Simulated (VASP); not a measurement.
# Be16C (a cell with a defect) in VASP: single point with LDA

Aim: the single point of Be16C (a cell with a defect) with LDA.

Program: VASP 6.6.1. These are calculated values, not measurements. Logs are shortened: lines on timing, memory, paths and dates and some standing lists are left out, and cuts for length are marked.

**1. The cell of the first run**

The cell holds a defect, 17 atoms: a = 4.580 Å, b = 3.966 Å, c = 7.177 Å, α = 90.00°, β = 90.00°, γ = 90.00°.

**2. Single point, LDA**

Contents of INCAR:

```
SYSTEM = Be16C
PREC = Accurate
ENCUT = 520
EDIFF = 1E-6
ISMEAR = 0
SIGMA = 0.1
LREAL = Auto
LASPH = .True.
NELM = 60
ALGO = Normal
ISIF = 2
LWAVE = .False.
LCHARG = .True.
LELF = .True.
LVHAR = .True.
NBANDS = 32
```

Contents of KPOINTS:

```
Automatic mesh
0
Gamma
  5 6 4
  0 0 0
```

Contents of POSCAR:

```
Be16C
1.0
   -2.2900000000     -3.9663960000      0.0000000000
    3.4350000000     -1.9831980000      0.0000000000
    0.0000000000      0.0000000000      7.1768600000
Be C
16 1
Direct
    0.7170992736      0.4972737516     -0.0140084940
    0.5149017016      0.2902186017      0.2567741324
    0.7450969077      0.4952282150      0.5014995416
    0.4860894186      0.3232203111      0.7443983859
    0.4996574710      0.0198601480     -0.0034892697
    0.2614784879      0.8263344213      0.2481999092
    0.4974833100     -0.0091427133      0.5036471382
    0.2507409321      0.8329769241      0.7517359960
    0.2871169080      0.4820954059      0.0049580179
    0.0102387316      0.3635341180      0.2604920536
    0.2534141945      0.4974621559      0.5056460625
   -0.0091820061      0.3385549362      0.7417005487
   -0.0044936941      0.0402752374     -0.0084713928
    0.7403407819      0.8150760962      0.2445555577
   -0.0009213201      0.0037400806      0.5033233197
    0.7374677239      0.8410899819      0.7433555900
    0.0014306941      0.6697986287      0.0984561493
```

Potentials or basis: VASP PAW LDA potentials, release 64 (Be, C).

Launch:

```bash
$ cat potpaw_LDA.64/Be/POTCAR potpaw_LDA.64/C/POTCAR > POTCAR
$ mpirun -np 1 vasp_std > vasp.out
```

OUTCAR:

```text
SYSTEM = Be16C
   PREC = Accurate
   ENCUT = 520
   EDIFF = 1E-6
   ISMEAR = 0
   LREAL = Auto
   LASPH = .True.
   NELM = 60
   ISIF = 2

 ion  position               nearest neighbor table
   1  0.717  0.497  0.986-  17 1.68   9 1.97   5 2.14   4 2.15  16 2.21  13 2.22  12 2.25  14 2.25
                             5 2.30   2 2.30
   2  0.515  0.290  0.257-   7 2.13  14 2.15   5 2.15   6 2.18   3 2.20   9 2.22  10 2.29  11 2.30
                             1 2.30  14 2.33  10 2.33
   3  0.745  0.495  0.501-  12 2.15  10 2.18   2 2.20  16 2.21   4 2.22  14 2.24  11 2.25   7 2.27
                            15 2.27   7 2.30  11 2.33  15 2.33
   4  0.486  0.323  0.744-  11 2.13   1 2.15   9 2.17   5 2.17   7 2.17   3 2.22   8 2.22  16 2.23
                            12 2.27   8 2.29  12 2.31  16 2.35
   5  0.500  0.020  0.997-   9 2.08   1 2.14   2 2.15   4 2.17   8 2.22  16 2.23   6 2.25  14 2.25
                            13 2.27   1 2.30  13 2.31   9 2.35
   6  0.261  0.826  0.248-  17 1.72  10 2.17   2 2.18  14 2.19   9 2.22   7 2.23   5 2.25  11 2.26
                            15 2.30  13 2.37  14 2.39
   7  0.497  0.991  0.504-  16 2.13   2 2.13   4 2.17   8 2.20   6 2.23  11 2.25   3 2.27  14 2.28
                            15 2.28  15 2.30  11 2.30   3 2.30
   8  0.251  0.833  0.752-   7 2.20  11 2.21   5 2.22   4 2.22  15 2.23  16 2.23  13 2.24   4 2.29
                             9 2.30  12 2.30  12 2.33  16 2.35
   9  0.287  0.482  0.005-  17 1.65   1 1.97   5 2.08   4 2.17  13 2.21   6 2.22   2 2.22  10 2.28
                             8 2.30   5 2.35
  10  0.010  0.364  0.260-  17 1.68  11 2.15   6 2.17   3 2.18  14 2.18  15 2.25   9 2.28   2 2.29
                            13 2.32   2 2.33
  11  0.253  0.497  0.506-   4 2.13  10 2.15  12 2.17   8 2.21   3 2.25   7 2.25   6 2.26  15 2.28
                             7 2.30   2 2.30  15 2.32   3 2.33
  12  0.991  0.339  0.742-  13 2.15   3 2.15  15 2.17  11 2.17   1 2.25   4 2.27  16 2.29   8 2.30
                            16 2.31   4 2.31   8 2.33
  13  0.996  0.040  0.992-  17 1.66  12 2.15   9 2.21   1 2.22   8 2.24   5 2.27  16 2.28   5 2.31
                            10 2.32  14 2.34   6 2.37
  14  0.740  0.815  0.245-  17 1.69   2 2.15  10 2.18   6 2.19   3 2.24   1 2.25   5 2.25   7 2.28
                             2 2.33  15 2.33  13 2.34   6 2.39
  15  0.999  0.004  0.503-  12 2.17  16 2.20   8 2.23  10 2.25   3 2.27  11 2.28   7 2.28   7 2.30
                             6 2.30  11 2.32  14 2.33   3 2.33
  16  0.737  0.841  0.743-   7 2.13  15 2.20   3 2.21   1 2.21   8 2.23   4 2.23   5 2.23  13 2.28
                            12 2.29  12 2.31   8 2.35   4 2.35
  17  0.001  0.670  0.098-   9 1.65  13 1.66   1 1.68  10 1.68  14 1.69   6 1.72

  LATTYP: Found a simple orthorhombic cell.
 ALAT       =     3.9663962620
 B/A-ratio  =     1.1547004875
 C/A-ratio  =     1.8094157835

  Lattice vectors:

 A1 = (  -3.4350000000,   1.9831980000,   0.0000000000)
 A2 = (  -2.2900000000,  -3.9663960000,   0.0000000000)
 A3 = (   0.0000000000,   0.0000000000,   7.1768600000)

Analysis of symmetry for initial positions (statically):
[... 173 lines left out ...]
   IMIX   =      4    mixing-type and parameters
     AMIX     =   0.40;   BMIX     =  1.00
     AMIX_MAG =   1.60;   BMIX_MAG =  1.00
  volume/ion in A,a.u.               =       7.67        51.75
  Fermi-wavevector in a.u.,A,eV,Ry     =   1.066049  2.014540 15.462471  1.136460
  Thomas-Fermi vector in A             =   2.201620
   LORBIT       =      0    0 simple, 1 ext, 2 COOP (PROOUT), +10 PAW based schemes
   GGA     = CA    functional components
   LHFCALC =     F    Hartree Fock is set to
   AEXX    =    0.0000 exact exchange contribution
   IVDW    =     0    specifies the selected vdW correction
   LEPSILON=     F    determine dielectric tensor
   LRPA    =     F    only Hartree local field effects (RPA)
 non-spin polarized calculation
 Gauss-broadening in eV      SIGMA  =   0.10
  energy-cutoff  :      520.00
  volume of cell :      130.38
 maximum number of plane-waves:      3532
 NGX is ok and might be reduce to    36

 number of electron      36.0000000 magnetization

 Free energy of the ion-electron system (eV)
  ---------------------------------------------------
  ext. energy  EPLUGINS =         0.00000000
  ---------------------------------------------------
  free energy    TOTEN  =       -73.87744226 eV

  energy without entropy =      -73.86508185  energy(sigma->0) =      -73.87126206

 E-fermi :   7.1477     XC(G=0): -10.7652

 val. band max:        7.1312639687   @ k =   0.2000   0.0000   0.5000
 cond. band min:       7.1736806090   @ k =  -0.2000  -0.1667   0.2500
 fundamental gap:      0.0424166403
 Fermi energy:         7.1476554612

 k-point     1 :       0.0000    0.0000    0.0000
  band No.  band energies     occupation
      1      -6.8261      2.00000
      2      -3.3133      2.00000
      3      -2.3283      2.00000
      4      -0.5733      2.00000
      5      -0.1498      2.00000
      6       0.9476      2.00000
[... 781 lines left out ...]
     29      12.2907      0.00000
     30      12.6044      0.00000

 [... further k-points ...]

 [bands above 30 left out]

------------------------ aborting loop because EDIFF is reached ----------------------------------------

  FORCE on cell =-STRESS in cart. coord.  units (eV):
  Direction    XX          YY          ZZ          XY          YZ          ZX
  --------------------------------------------------------------------------------------
  -------------------------------------------------------------------------------------
  Total        1.2825570      1.7813331      4.8580642      1.1714827      1.1755841     -2.3121517
  in kB       15.7612706     21.8907027     59.7004784     14.3962851     14.4466867    -28.4139018
  external PRESSURE =      32.4508173 kB  Pullay stress =       0.0000000 kB

 VOLUME and BASIS-vectors are now :
 -----------------------------------------------------------------------------
  energy-cutoff  :      520.00
  volume of cell :      130.38
      direct lattice vectors                 reciprocal lattice vectors
    -2.290000000 -3.966396000  0.000000000    -0.109170306 -0.189088533  0.000000000
     3.435000000 -1.983198000  0.000000000     0.218340611 -0.126059022  0.000000000
     0.000000000  0.000000000  7.176860000     0.000000000  0.000000000  0.139336702

 POSITION                                       TOTAL-FORCE (eV/Angst)
 -----------------------------------------------------------------------------------
      0.06598     -3.83049      7.07632         0.044086     -0.320006      0.098489
     -0.18222     -2.61787      1.84283         0.068734      0.151425     -0.023114
     -0.00516     -3.93748      3.59919        -0.023084      0.061863      0.036976
     -0.00288     -2.56903      5.34244         0.063886     -0.232576     -0.069766
     -1.07600     -2.02123      7.15182         0.098294     -0.055914     -0.103539
      2.23967     -2.67591      1.78130        -0.078542      0.002270      0.021625
[... 9 lines left out ...]
      1.20034     -4.59314      5.33496        -0.055444     -0.046941     -0.089822
      2.29748     -1.33402      0.70661         0.022573     -0.064774      0.931297
 -----------------------------------------------------------------------------------
    total drift:                                0.003178     -0.001256      0.002567

  FREE ENERGIE OF THE ION-ELECTRON SYSTEM (eV)
  ---------------------------------------------------
  free  energy   TOTEN  =       -73.8774422614 eV

  energy  without entropy=      -73.8650818501  energy(sigma->0) =      -73.87126206
```

OSZICAR:

```text
N       E                     dE             d eps       ncg     rms          rms(c)
DAV:   1     0.373172802409E+02    0.37317E+02   -0.14707E+04  3968   0.974E+02
DAV:   2    -0.712819739387E+02   -0.10860E+03   -0.10239E+03  5000   0.161E+02
DAV:   3    -0.772730641589E+02   -0.59911E+01   -0.59034E+01  5272   0.345E+01
DAV:   4    -0.773351874046E+02   -0.62123E-01   -0.62055E-01  4936   0.366E+00
DAV:   5    -0.773355454036E+02   -0.35800E-03   -0.35797E-03  5136   0.312E-01    0.888E+00
DAV:   6    -0.738738029035E+02    0.34617E+01   -0.76691E+00  5800   0.156E+01    0.318E+00
DAV:   7    -0.739788909299E+02   -0.10509E+00   -0.36699E+00  4728   0.736E+00    0.246E+00
DAV:   8    -0.739043903405E+02    0.74501E-01   -0.17633E-01  5184   0.193E+00    0.126E+00
DAV:   9    -0.738782786378E+02    0.26112E-01   -0.54423E-02  4872   0.115E+00    0.231E-01
DAV:  10    -0.738775015173E+02    0.77712E-03   -0.45325E-03  4952   0.290E-01    0.114E-01
DAV:  11    -0.738774540841E+02    0.47433E-04   -0.73669E-04  4856   0.129E-01    0.320E-02
DAV:  12    -0.738774433234E+02    0.10761E-04   -0.24589E-05  5000   0.238E-02    0.678E-03
DAV:  13    -0.738774422726E+02    0.10508E-05   -0.30658E-06  4680   0.801E-03    0.278E-03
DAV:  14    -0.738774422614E+02    0.11187E-07   -0.36982E-07  3264   0.286E-03
   1 F= -.73877442E+02 E0= -.73871262E+02  d E =-.123604E-01
```

stdout:

```text
POSCAR found type information on POSCAR BeC
 POSCAR found :  2 types and      17 ions
 scaLAPACK will be used
 LDA part: xc-table for (Slater(with rela. corr.)+CA(PZ))
 , standard interpolation
 POSCAR, INCAR and KPOINTS ok, starting setup
 FFT: planning ... GRIDC
 FFT: planning ... GRID_SOFT
 FFT: planning ... GRID
 WAVECAR not read
 entering main loop
```

It took 2.9 min on 1 thread of Intel Xeon 6975P-C (Granite Rapids), shared host; peak memory 0.28 GiB.

What came out:

| Property | Result |
| --- | --- |
| Free energy | -73.8774 eV |
| Pressure | 3.2 GPa |
| Largest force | 0.934 eV/Å |
| Band gap on the k mesh | zero (bands 18 and 19 overlap by 0.99 eV) |

Forces on the atoms (eV/Å):
```
Be   0.044 -0.320  0.098
Be   0.069  0.151 -0.023
Be  -0.023  0.062  0.037
Be   0.064 -0.233 -0.070
Be   0.098 -0.056 -0.104
Be  -0.079  0.002  0.022
Be   0.015  0.017 -0.002
Be   0.016 -0.103 -0.325
Be   0.265  0.059 -0.352
Be   0.021  0.125  0.069
Be  -0.035  0.009 -0.055
Be  -0.174 -0.030 -0.113
Be  -0.357  0.211 -0.214
Be   0.109  0.193  0.223
Be  -0.001  0.023 -0.032
Be  -0.055 -0.047 -0.090
C    0.023 -0.065  0.931
```

Stress tensor (GPa, compression positive):
```
 1.58  1.44 -2.84
 1.44  2.19  1.44
-2.84  1.44  5.97
```

The gap in the log of VASP goes by the Fermi energy; the results here count the filled bands.